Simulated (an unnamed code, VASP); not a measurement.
## In2O3 in VASP and in the unnamed code

```
In O
1.0
     0.00000    3.54622    3.81607
     3.41630    0.00000    3.81607
     3.41630    3.54622    0.00000
In O
2 3
Cartesian
  1.7082 3.0914 1.9080
  1.7082 0.4548 1.9080
  3.4163 5.2093 3.8161
  3.4163 1.8831 3.8161
  3.4163 3.5462 3.8161
```

Alike in both runs: task single point; functional PBE; k mesh 4 × 4 × 4; occupations gaussian, width 0.1 eV; collinear spin.

|  | VASP | unnamed code |
| --- | --- | --- |
| version | VASP 6.6.1 | unnamed code |
| potentials or method | VASP PAW PBE potentials, release 64 (In_d, O) | scalar-relativistic, plane waves, PAW |
| plane-wave cutoff (eV) | 520 | 420 |
| valence electrons in the cell | 44 | 44 |

```csv
,VASP,unnamed code,unnamed code less VASP
gap on the k mesh at the Fermi level (eV),none,none,-
pressure (GPa),-0.9,-0.9,+0.08
"traceless stress, the component that is largest in VASP (GPa)",11.62,11.58,-0.040
rms of the force components (eV/Å),1.021,1.015,-0.0059
net moment per atom (μB),0.20,0.20,0.000
size of the moment on the site where the two differ most (μB),0.43,0.41,-0.027
```

Site moments also hang on the region over which each program counts them. Atom by atom the forces differ by 0.007 eV/Å (rms over components). A gap of «none» marks a metal or a gap that the smearing closes.

The k mesh is coarse, so the values compare programs but aren't converged.

How long it took:

|  | VASP | unnamed code |
| --- | --- | --- |
| wall time | not given | 9.6 s |
| run on | 1 core | 1 thread |
| processor | virtual AMD Turin | Intel Xeon 6975P-C (Granite Rapids) |
| launch command | `mpirun -np 1 vasp_std > vasp.out` | `dft run input.yaml --threads 1 --pin off --max-ram 2560MiB --backend cpu --events-out ev --progress --plain --runs-dir out` |

Each time is that of a single run on a host shared with other jobs, which can slow it. A run may also have computed things that aren't shown. The unnamed code was a development build. These times show the scale of the cost.
